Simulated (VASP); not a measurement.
# CdSe (F-43m) in VASP: elastic constants with r2SCAN

Aim: the elastic constants of CdSe with r2SCAN.

Program: VASP 6.6.1. These are calculated values, not measurements. Logs are shortened: lines on timing, memory, paths and dates and some standing lists are left out, and cuts for length are marked.

### Step 1. The cell of the first run

The structure is cubic, space group F-43m (No. 216). Conventional cell: a = 5.920 Å, b = 5.920 Å, c = 5.920 Å, α = 90.00°, β = 90.00°, γ = 90.00°. Within 3.4 Å of Cd (site symmetry -43m) lie 4 Se at 2.56 Å. Within 3.4 Å of Se (site symmetry -43m) lie 4 Cd at 2.56 Å.

### Step 2. Elastic constants, r2SCAN

The input, INCAR:

```
SYSTEM = CdSe
PREC = Accurate
ENCUT = 600
EDIFF = 1E-8
ISMEAR = 0
SIGMA = 0.01
LREAL = .False.
LASPH = .True.
NELM = 100
ALGO = Normal
ISIF = 3
LWAVE = .False.
LCHARG = .False.
METAGGA = R2SCAN
LMIXTAU = .True.
NBANDS = 16
IBRION = 6
NFREE = 2
POTIM = 0.015
NSW = 1
KPAR = 4
```

The input, KPOINTS:

```
regular mesh
0
Gamma
  8 8 8
  0 0 0
```

The input, POSCAR:

```
CdSe
1.0
    0.0000000000      2.9598499305      2.9598499305
    2.9598499305      0.0000000000      2.9598499305
    2.9598499305      2.9598499305      0.0000000000
Cd Se
1 1
Direct
    0.0000000000      0.0000000000      0.0000000000
    0.7500000000      0.7500000000      0.7500000000
```

Potentials or basis: VASP PAW PBE potentials, release 64 (Cd, Se).

Started as:

```
$ cat potpaw_PBE.64/Cd/POTCAR potpaw_PBE.64/Se/POTCAR > POTCAR
$ mpirun -np 4 vasp_std > vasp.out
```

OUTCAR:

```text
SYSTEM = CdSe
   PREC = Accurate
   ENCUT = 600
   EDIFF = 1E-8
   ISMEAR = 0
   LREAL = .False.
   LASPH = .True.
   NELM = 100
   ISIF = 3
   METAGGA = R2SCAN
   IBRION = 6
   NFREE = 2
   POTIM = 0.015
   NSW = 1

 ion  position               nearest neighbor table
   1  0.000  0.000  0.000-   2 2.56   2 2.56   2 2.56   2 2.56
   2  0.750  0.750  0.750-   1 2.56   1 2.56   1 2.56   1 2.56

  LATTYP: Found a face centered cubic cell.
 ALAT       =     5.9196998610

  Lattice vectors:

 A1 = (   0.0000000000,   2.9598499305,   2.9598499305)
 A2 = (   2.9598499305,   0.0000000000,   2.9598499305)
 A3 = (   2.9598499305,   2.9598499305,   0.0000000000)

Analysis of symmetry for initial positions (statically):
=====================================================================
 Subroutine PRICEL returns:
 Original cell was already a primitive cell.

 Routine SETGRP: Setting up the symmetry group for a
 face centered cubic supercell.

 Subroutine GETGRP returns: Found 24 space group operations
 (whereof 24 operations were pure point group operations)
 out of a pool of 48 trial point group operations.

The static configuration has the point symmetry T_d .

Analysis of symmetry for dynamics (positions and initial velocities):
=====================================================================
 Subroutine PRICEL returns:
 Original cell was already a primitive cell.

 Routine SETGRP: Setting up the symmetry group for a
 face centered cubic supercell.

 Subroutine GETGRP returns: Found 24 space group operations
 (whereof 24 operations were pure point group operations)
 out of a pool of 48 trial point group operations.

The dynamic configuration has the point symmetry T_d .

 Subroutine INISYM returns: Found 24 space group operations
 (whereof 24 operations are pure point group operations),
 and found     1 'primitive' translations

[... 339 lines left out ...]
 cond. band min:       2.6024861688   @ k =   0.0000   0.0000   0.0000
 fundamental gap:      1.2625812803
 Fermi energy:         1.4168971376

 k-point     1 :       0.0000    0.0000    0.0000
  band No.  band energies     occupation
      1     -12.2026      2.00000
      2      -7.1609      2.00000
      3      -7.1496      2.00000
      4      -7.1385      2.00000
      5      -6.6434      2.00000
      6      -6.6432      2.00000
[... 433 lines left out ...]
      3      -6.9518      2.00000
      4      -6.6705      2.00000
      5      -6.6225      2.00000
      6      -6.1577      2.00000
[... 8 lines left out ...]
     15      13.8412      0.00000
     16      14.9738      0.00000

 [... further k-points ...]
[... 5 lines left out ...]
  --------------------------------------------------------------------------------------
  -------------------------------------------------------------------------------------
  Total        2.3764879      2.3795450      2.3795450      0.0000000     -0.1570567      0.0000000
  in kB       73.4187708     73.5132187     73.5132187      0.0000000     -4.8520812      0.0000000
  external PRESSURE =      73.4817361 kB  Pullay stress =       0.0000000 kB
[... 17 lines left out ...]
  FREE ENERGIE OF THE ION-ELECTRON SYSTEM (eV)
  ---------------------------------------------------
  free  energy   TOTEN  =       -35.7886918370 eV

  energy  without entropy=      -35.7886918370  energy(sigma->0) =      -35.78869184

 INTERNAL STRAIN TENSORS FROM STRAINED CELLS
 ============================================

 INTERNAL STRAIN TENSOR FOR ION    1 for displacements in x,y,z  (eV/Angst):
          X           Y           Z          XY          YZ          ZX
  --------------------------------------------------------------------------------
  x    -0.00000     0.00000     0.00000     0.00000   -10.47748    -0.00000
  y    -0.00000     0.00000     0.00000     0.00000     0.00000   -10.47743
  z    -0.00000     0.00000     0.00000   -10.47741     0.00000    -0.00000

 INTERNAL STRAIN TENSORS FROM DISPLACED ATOMS
 ============================================

 INTERNAL STRAIN TENSOR FOR ION    1 for displacements in x,y,z  (eV/Angst):
          X           Y           Z          XY          YZ          ZX
  --------------------------------------------------------------------------------
  x     0.00000    -0.00000    -0.00000     0.00000   -10.46734     0.00000
  y    -0.00000     0.00000    -0.00000     0.00000     0.00000   -10.46734
  z    -0.00000    -0.00000     0.00000   -10.46734     0.00000     0.00000

 INTERNAL STRAIN TENSOR FOR ION    2 for displacements in x,y,z  (eV/Angst):
          X           Y           Z          XY          YZ          ZX
  --------------------------------------------------------------------------------
  x     0.00000    -0.00000    -0.00000     0.00000    10.47060     0.00000
  y    -0.00000     0.00000    -0.00000     0.00000     0.00000    10.47060
  z    -0.00000    -0.00000     0.00000    10.47060     0.00000     0.00000

 Eigenvectors and eigenvalues of the dynamical matrix
 ----------------------------------------------------

   1 f  =    5.946571 THz    37.363405 2PiTHz  198.356246 cm-1    24.593029 meV
             X         Y         Z           dx          dy          dz
      0.000000  0.000000  0.000000     0.000000    0.642178    0.000000
      4.439775  4.439775  4.439775     0.000000   -0.766555    0.000000
[... 21 lines left out ...]
   6 f/i=    0.001259 THz     0.007912 2PiTHz    0.042003 cm-1     0.005208 meV
             X         Y         Z           dx          dy          dz
      0.000000  0.000000  0.000000     0.000000    0.000000    0.766555
      4.439775  4.439775  4.439775     0.000000    0.000000    0.642178

--------------------------------------------------------------------------------------------------------

 ELASTIC MODULI CONTR FROM IONIC RELAXATION (kBar)
 Direction    XX          YY          ZZ          XY          YZ          ZX
 --------------------------------------------------------------------------------
 XX          -0.0000      0.0000      0.0000     -0.0000      0.0000     -0.0000
 YY           0.0000     -0.0000     -0.0000     -0.0000     -0.0000     -0.0000
 ZZ           0.0000     -0.0000     -0.0000     -0.0000     -0.0000     -0.0000
 XY          -0.0000     -0.0000     -0.0000   -504.5923      0.0000      0.0000
 YZ           0.0000     -0.0000     -0.0000      0.0000   -504.5923      0.0000
 ZX          -0.0000     -0.0000     -0.0000      0.0000      0.0000   -504.5923
 --------------------------------------------------------------------------------

 TOTAL ELASTIC MODULI (kBar)
 Direction    XX          YY          ZZ          XY          YZ          ZX
 --------------------------------------------------------------------------------
 XX         819.5833    730.9975    730.9975     -0.0000      0.0000     -0.0000
 YY         730.9975    819.5833    730.9975      0.0000     -0.0000      0.0000
 ZZ         730.9975    730.9975    819.5833     -0.0000     -0.0000      0.0000
 XY          -0.0000      0.0000     -0.0000    164.6288      0.0000      0.0000
 YZ           0.0000     -0.0000     -0.0000      0.0000    164.6288     -0.0000
 ZX          -0.0000      0.0000      0.0000      0.0000     -0.0000    164.6288
 --------------------------------------------------------------------------------
```

stdout:

```text
POSCAR found type information on POSCAR CdSe
 POSCAR found :  2 types and       2 ions
 scaLAPACK will be used
 -----------------------------------------------------------------------------
|                                                                             |
|                                                                             |
|     You enforced a specific xc type in the INCAR file but a different       |
|     I HOPE YOU KNOW WHAT YOU ARE DOING!                                     |
|                                                                             |
[... 33 lines left out ...]
 Finite differences progress:
 bond charge predicted
 Finite differences progress:
 bond charge predicted
 Finite differences progress:
 bond charge predicted
 Finite differences progress:
 bond charge predicted
 Finite differences progress:
 bond charge predicted
 Finite differences progress:
```

It took 39 min on 4 MPI ranks of Intel Xeon Platinum 8259CL at 2.50GHz (Skylake/Cascade Lake), shared host; peak memory 0.45 GiB.

Results:

| Property | Result |
| --- | --- |
| Elastic constants C11, C12, C44 | 89, 80, 16 GPa |
| Voigt bulk modulus | 83 GPa |
| Highest phonon frequency at Γ, LO-TO splitting left out | 198 cm⁻¹ |

Phonon frequencies in cm⁻¹ (negative: imaginary):
| q point | frequencies |
| --- | --- |
| (0.000, 0.000, 0.000) | 0 0 0 198 198 198 |

Elastic tensor in Voigt notation (GPa, in the Cartesian axes of the cell as first typed):
```
89 80 80  0  0  0
80 89 80  0  0  0
80 80 89  0  0  0
 0  0  0 16  0  0
 0  0  0  0 16  0
 0  0  0  0  0 16
```

Clamped-ion elastic tensor (GPa):
```
89 80 80  0  0  0
80 89 80  0  0  0
80 80 89  0  0  0
 0  0  0 67  0  0
 0  0  0  0 67  0
 0  0  0  0  0 67
```

On the elastic constants: the cell is under a pressure of 7.3 GPa, the mean of the first three numbers on OUTCAR's first "in kB" line. That line isn't among those quoted here. With IBRION = 6, VASP's tables follow a convention in which the nine constants of the upper-left block (C11, C12, …, C33) lack the cell's pressure, while stability, moduli and sound speeds follow from the slopes of stress against strain, which include it. So 7.3 GPa was added to those nine, and the others, such as C44, are unchanged. That makes C11 89 GPa in place of 82, and the Voigt bulk modulus 83 GPa in place of 76. The table in the OUTCAR excerpt is as VASP printed it.

Caveat: the cell is under stress, which shifts elastic constants; the PAW data sets were made with another functional, which shifts forces and pressure a little.
